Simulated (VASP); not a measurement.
# InGa3As4 (I-42m) in VASP: single point with PBE

Aim: the single point of InGa3As4 with PBE.

Program: VASP 6.6.1. These are calculated values, not measurements. Logs are shortened: lines on timing, memory, paths and dates and some standing lists are left out, and cuts for length are marked.

## 1. The cell of the first run

It takes space group I-42m (No. 121, tetragonal). The conventional cell has a = 5.862 Å, b = 5.862 Å, c = 11.702 Å, α = 90.00°, β = 90.00°, γ = 90.00°. In (site symmetry -42m) has 4 As at 2.65 Å within 3.5 Å. Ga (site symmetry -42m) has 4 As at 2.49 Å within 3.3 Å. Ga (site symmetry -4) has 4 As at 2.51 Å within 3.3 Å. Within 3.3 Å of As (site symmetry m) lie 3 Ga at 2.49 to 2.51 Å and 1 In at 2.65 Å.

## 2. Single point, PBE

INCAR reads:

```
SYSTEM = InGa3As4
ALGO = Normal
EDIFF = 1E-6
ENCUT = 500
GGA = PE
GGA_COMPAT = .False.
ISIF = 2
ISMEAR = 0
LASPH = .True.
LCHARG = .True.
LELF = .True.
LREAL = .False.
LVHAR = .True.
LWAVE = .False.
NBANDS = 46
NELM = 120
PREC = Accurate
SIGMA = 0.2
```

KPOINTS reads:

```
k-points
0
Gamma
  4 4 4
  0 0 0
```

POSCAR reads:

```
InGa3As4
1.0
   -2.9307748122      2.9307748122      5.8511553072
    2.9307748122     -2.9307748122      5.8511553072
    2.9307748122      2.9307748122     -5.8511553072
In Ga As
1 3 4
Direct
    0.0000000000      0.0000000000      0.0000000000
    0.5000000000      0.5000000000      0.0000000000
    0.2500000000      0.7500000000      0.5000000000
    0.7500000000      0.2500000000      0.5000000000
    0.1328215875      0.1328215875      0.5247990077
    0.6080225798      0.6080225798      0.4752009923
    0.3919774202      0.8671784125      0.0000000000
    0.8671784125      0.3919774202      0.0000000000
```

Potentials or basis: VASP PAW PBE potentials, release 64 (In_d, Ga_d, As).

On the command line:

```
> cat potpaw_PBE.64/In_d/POTCAR potpaw_PBE.64/Ga_d/POTCAR potpaw_PBE.64/As/POTCAR > POTCAR
> mpirun -np 1 vasp_std > vasp.out
```

OUTCAR:

```text
SYSTEM = InGa3As4
   EDIFF = 1E-6
   ENCUT = 500
   GGA = PE
   ISIF = 2
   ISMEAR = 0
   LASPH = .True.
   LREAL = .False.
   NELM = 120
   PREC = Accurate

 ion  position               nearest neighbor table
   1  0.000  0.000  0.000-   5 2.65   6 2.65   8 2.65   7 2.65
   2  0.500  0.500  0.000-   5 2.49   6 2.49   7 2.49   8 2.49
   3  0.250  0.750  0.500-   5 2.51   6 2.51   7 2.51   8 2.51
   4  0.750  0.250  0.500-   5 2.51   6 2.51   8 2.51   7 2.51
   5  0.133  0.133  0.525-   2 2.49   3 2.51   4 2.51   1 2.65
   6  0.608  0.608  0.475-   2 2.49   3 2.51   4 2.51   1 2.65
   7  0.392  0.867  0.000-   2 2.49   3 2.51   4 2.51   1 2.65
   8  0.867  0.392  0.000-   2 2.49   4 2.51   3 2.51   1 2.65

  LATTYP: Found a body centered tetragonal cell.
 ALAT       =     5.8615496244
 C/A-ratio  =     1.9964533893

  Lattice vectors:

 A1 = (  -2.9307748122,   2.9307748122,   5.8511553072)
 A2 = (   2.9307748122,  -2.9307748122,   5.8511553072)
 A3 = (   2.9307748122,   2.9307748122,  -5.8511553072)

Analysis of symmetry for initial positions (statically):
=====================================================================
 Subroutine PRICEL returns:
 Original cell was already a primitive cell.

 Routine SETGRP: Setting up the symmetry group for a
 body centered tetragonal supercell.

 Subroutine GETGRP returns: Found  8 space group operations
 (whereof  8 operations were pure point group operations)
 out of a pool of 16 trial point group operations.

The static configuration has the point symmetry D_2d.

Analysis of symmetry for dynamics (positions and initial velocities):
=====================================================================
 Subroutine PRICEL returns:
 Original cell was already a primitive cell.

 Routine SETGRP: Setting up the symmetry group for a
 body centered tetragonal supercell.

 Subroutine GETGRP returns: Found  8 space group operations
 (whereof  8 operations were pure point group operations)
 out of a pool of 16 trial point group operations.

The dynamic configuration has the point symmetry D_2d.

 Subroutine INISYM returns: Found  8 space group operations
 (whereof  8 operations are pure point group operations),
 and found     1 'primitive' translations

----------------------------------------------------------------------------------------

                                     Primitive cell

  volume of cell :     201.0326

  direct lattice vectors                    reciprocal lattice vectors
    -2.930774812  2.930774812  5.851155307     0.000000000  0.170603350  0.085453209
     2.930774812 -2.930774812  5.851155307     0.170603350  0.000000000  0.085453209
     2.930774812  2.930774812 -5.851155307     0.170603350  0.170603350  0.000000000

  length of vectors
     7.170418428  7.170418428  7.170418428     0.190808160  0.190808160  0.241269571

  position of ions in fractional coordinates (direct lattice)
     0.000000000  0.000000000  0.000000000
     0.500000000  0.500000000  0.000000000
     0.250000000  0.750000000  0.500000000
     0.750000000  0.250000000  0.500000000
     0.132821587  0.132821587  0.524799008
     0.608022580  0.608022580  0.475200992
     0.391977420  0.867178413  0.000000000
     0.867178413  0.391977420  0.000000000

  ion indices of the primitive-cell ions
   primitive index   ion index
                 1           1
                 2           2
                 3           3
                 4           4
                 5           5
                 6           6
                 7           7
                 8           8

----------------------------------------------------------------------------------------

 KPOINTS: k-points

Automatic generation of k-mesh.
 Grid dimensions read from file:
 generate k-points for:    4    4    4

 Generating k-lattice:

  Cartesian coordinates                     Fractional coordinates (reciprocal lattice)
     0.000000000  0.042650837  0.021363302     0.250000000  0.000000000  0.000000000
     0.042650837  0.000000000  0.021363302     0.000000000  0.250000000  0.000000000
     0.042650837  0.042650837  0.000000000     0.000000000  0.000000000  0.250000000

  Length of vectors
     0.047702040  0.047702040  0.060317393

  Shift w.r.t. Gamma in fractional coordinates (k-lattice)
     0.000000000  0.000000000  0.000000000

 Subroutine IBZKPT returns following result:
 ===========================================

 Found     13 irreducible k-points:

 Following reciprocal coordinates:
            Coordinates               Weight
  0.000000  0.000000  0.000000      1.000000
  0.250000  0.000000  0.000000      8.000000
  0.500000  0.000000  0.000000      4.000000
  0.250000  0.250000  0.000000      8.000000
  0.500000  0.250000  0.000000     16.000000
 -0.250000  0.250000  0.000000      4.000000
  0.500000  0.500000  0.000000      2.000000
  0.250000  0.250000  0.250000      2.000000
 -0.250000  0.250000  0.250000      4.000000
  0.500000  0.500000  0.250000      4.000000
 -0.250000  0.500000  0.250000      8.000000
 -0.250000 -0.250000  0.250000      2.000000
  0.500000  0.500000  0.500000      1.000000
   k-points           NKPTS =     13   k-points in BZ     NKDIM =     13   number of bands    NBANDS=     46
   number of dos      NEDOS =    301   number of ions     NIONS =      8
   total plane-waves  NPLWV = 157464
   dimension x,y,z NGX =    54 NGY =   54 NGZ =   54
   dimension x,y,z NGXF=   108 NGYF=  108 NGZF=  108
   ions per type =               1   3   4
   NGX,Y,Z   is equivalent  to a cutoff of  12.52, 12.52, 12.52 a.u.
   NGXF,Y,Z  is equivalent  to a cutoff of  25.04, 25.04, 25.04 a.u.
 SYSTEM =  InGa3As4
   PREC   = accura    normal or accurate (medium, high low for compatibility)
   ISTART =      0    job   : 0-new  1-cont  2-samecut
   ICHARG =      2    charge: 1-file 2-atom 10-const
   ISPIN  =      1    spin polarized calculation?
   LNONCOLLINEAR =      F non collinear calculations
   LSORBIT =      F    spin-orbit coupling
   LASPH  =      T    aspherical Exc in radial PAW
   ENCUT  =  500.0 eV  36.75 Ry    6.06 a.u.  13.07 13.07 13.07*2*pi/ulx,y,z
   NELM   =    120;   NELMIN=  2; NELMDL= -5     # of ELM steps
   EDIFF  = 0.1E-05   stopping-criterion for ELM
   LREAL  =      F    real-space projection
   EDIFFG = 0.1E-04   stopping-criterion for IOM
   NSW    =      0    number of steps for IOM
   IBRION =     -1    ionic relax: 0-MD 1-quasi-New 2-CG
   NFREE  =      0    steps in history (QN), initial steepest desc. (CG)
   ISIF   =      2    stress and relaxation
   ISYM   =      2    0-nonsym 1-usesym 2-fastsym
   POTIM  = 0.5000    time-step for ionic-motion
   TEBEG  =    0.0;   TEEND  =   0.0 temperature during run
   PSTRESS=    0.0 pullay stress
   NELECT =      72.0000    total number of electrons
   NUPDOWN=      -1.0000    fix difference up-down
   EMIN   =  10.00;   EMAX   =-10.00  energy-range for DOS
   EFERMI =   0.00;   METHOD = LEGACY
   ISMEAR =     0;   SIGMA  =   0.20  broadening in eV -4-tet -1-fermi 0-gaus
   EFERMI_NEDOS =   21; number of points for ismear=-14 and -15
   IALGO  =     38    algorithm
   IMIX   =      4    mixing-type and parameters
     AMIX     =   0.40;   BMIX     =  1.00
     AMIX_MAG =   1.60;   BMIX_MAG =  1.00
  volume/ion in A,a.u.               =      25.13       169.58
  Fermi-wavevector in a.u.,A,eV,Ry     =   1.162600  2.196995 18.390148  1.351638
  Thomas-Fermi vector in A             =   2.299159
   LORBIT       =      0    0 simple, 1 ext, 2 COOP (PROOUT), +10 PAW based schemes
   GGA     = PE    functional components
   LHFCALC =     F    Hartree Fock is set to
   AEXX    =    0.0000 exact exchange contribution
   IVDW    =     0    specifies the selected vdW correction
   LEPSILON=     F    determine dielectric tensor
   LRPA    =     F    only Hartree local field effects (RPA)
 non-spin polarized calculation
 Gauss-broadening in eV      SIGMA  =   0.20
  energy-cutoff  :      500.00
  volume of cell :      201.03
 maximum number of plane-waves:      5162
 NGX is ok and might be reduce to    54

 number of electron      72.0000024 magnetization

 Free energy of the ion-electron system (eV)
  ---------------------------------------------------
  ext. energy  EPLUGINS =         0.00000000
  ---------------------------------------------------
  free energy    TOTEN  =       -32.44749883 eV

  energy without entropy =      -32.44157408  energy(sigma->0) =      -32.44453646

 E-fermi :   3.6874     XC(G=0):  -9.2229

 val. band max:        3.6169991766   @ k =   0.0000   0.0000   0.0000
 cond. band min:       4.3074196145   @ k =   0.5000   0.5000   0.0000
 fundamental gap:      0.6904204379
 Fermi energy:         3.6874333260

 k-point     1 :       0.0000    0.0000    0.0000
  band No.  band energies     occupation
      1     -11.1798      2.00000
      2     -11.1693      2.00000
      3     -11.1693      2.00000
      4     -11.1105      2.00000
      5     -11.1105      2.00000
      6     -11.0860      2.00000
[... 38 lines left out ...]
     45       8.2086      0.00000
     46       8.2086      0.00000

 k-point     2 :       0.2500    0.0000    0.0000
  band No.  band energies     occupation
      1     -11.1740      2.00000
      2     -11.1682      2.00000
      3     -11.1632      2.00000
      4     -11.1206      2.00000
      5     -11.1086      2.00000
      6     -11.0923      2.00000
[... 38 lines left out ...]
     45       8.3985      0.00000
     46       8.6548      0.00000

 k-point     3 :       0.5000    0.0000    0.0000
  band No.  band energies     occupation
      1     -11.1681      2.00000
      2     -11.1660      2.00000
      3     -11.1476      2.00000
      4     -11.1405      2.00000
      5     -11.1036      2.00000
      6     -11.1031      2.00000
[... 38 lines left out ...]
     45       8.5797      0.00000
     46       8.9001      0.00000

 k-point     4 :       0.2500    0.2500    0.0000
  band No.  band energies     occupation
      1     -11.1700      2.00000
      2     -11.1660      2.00000
      3     -11.1595      2.00000
      4     -11.1284      2.00000
      5     -11.1078      2.00000
      6     -11.0974      2.00000
[... 381 lines left out ...]
     45       8.6075      0.00000
     46       8.8665      0.00000

 k-point    12 :      -0.2500   -0.2500    0.2500
  band No.  band energies     occupation
      1     -11.1742      2.00000
      2     -11.1732      2.00000
      3     -11.1732      2.00000
      4     -11.1088      2.00000
      5     -11.1088      2.00000
      6     -11.0857      2.00000
[... 38 lines left out ...]
     45       8.2082      0.00000
     46       8.2082      0.00000

 k-point    13 :       0.5000    0.5000    0.5000
  band No.  band energies     occupation
      1     -11.1769      2.00000
      2     -11.1769      2.00000
      3     -11.1676      2.00000
      4     -11.1072      2.00000
      5     -11.1072      2.00000
      6     -11.0868      2.00000
[... 38 lines left out ...]
     45       9.8336      0.00000
     46       9.8516      0.00000

------------------------ aborting loop because EDIFF is reached ----------------------------------------

  FORCE on cell =-STRESS in cart. coord.  units (eV):
  Direction    XX          YY          ZZ          XY          YZ          ZX
  --------------------------------------------------------------------------------------
  -------------------------------------------------------------------------------------
  Total        0.1312027      0.1312027      0.1352837      0.0000000      0.0000000      0.0000000
  in kB        1.0456509      1.0456509      1.0781758      0.0000000      0.0000000      0.0000000
  external PRESSURE =       1.0564925 kB  Pullay stress =       0.0000000 kB

 VOLUME and BASIS-vectors are now :
 -----------------------------------------------------------------------------
  energy-cutoff  :      500.00
  volume of cell :      201.03
      direct lattice vectors                 reciprocal lattice vectors
    -2.930774812  2.930774812  5.851155307     0.000000000  0.170603350  0.085453209
     2.930774812 -2.930774812  5.851155307     0.170603350  0.000000000  0.085453209
     2.930774812  2.930774812 -5.851155307     0.170603350  0.170603350  0.000000000

 POSITION                                       TOTAL-FORCE (eV/Angst)
 -----------------------------------------------------------------------------------
      0.00000      0.00000      0.00000         0.000000     -0.000000      0.000000
      0.00000      0.00000      5.85116         0.000000      0.000000      0.000000
      2.93077     -0.00000      2.92558         0.000000     -0.000000      0.000000
     -0.00000      2.93077      2.92558         0.000000      0.000000      0.000000
      1.53807      1.53807     -1.51636        -0.011003     -0.011003     -0.016478
      1.39271      1.39271      4.33479         0.011003      0.011003     -0.016478
      1.39271     -1.39271      7.36752         0.011003     -0.011003      0.016478
     -1.39271      1.39271      7.36752        -0.011003      0.011003      0.016478
 -----------------------------------------------------------------------------------
    total drift:                                0.000005      0.000005      0.000005

  FREE ENERGIE OF THE ION-ELECTRON SYSTEM (eV)
  ---------------------------------------------------
  free  energy   TOTEN  =       -32.4474988346 eV

  energy  without entropy=      -32.4415740833  energy(sigma->0) =      -32.44453646
```

It took 3.4 min on 1 thread of Intel Xeon 8481C, shared host; peak memory 0.46 GiB.

What came out:

| Property | Result |
| --- | --- |
| Free energy | -32.4475 eV |
| Pressure | 0.1 GPa |
| Largest force | 0.023 eV/Å |
| Band gap on the k mesh | zero (filled and empty bands touch) |

Forces in eV/Å, atoms in the order of the input:
```
In   0.000  0.000  0.000
Ga   0.000  0.000  0.000
Ga   0.000  0.000  0.000
Ga   0.000  0.000  0.000
As  -0.011 -0.011 -0.016
As   0.011  0.011 -0.016
As   0.011 -0.011  0.016
As  -0.011  0.011  0.016
```

Caveat: semilocal functionals underestimate gaps, and a narrow one can read as zero; spin-orbit coupling is left out, which moves the levels of the heavy elements.

The gap in the log of VASP goes by the Fermi energy; the results here count the filled bands.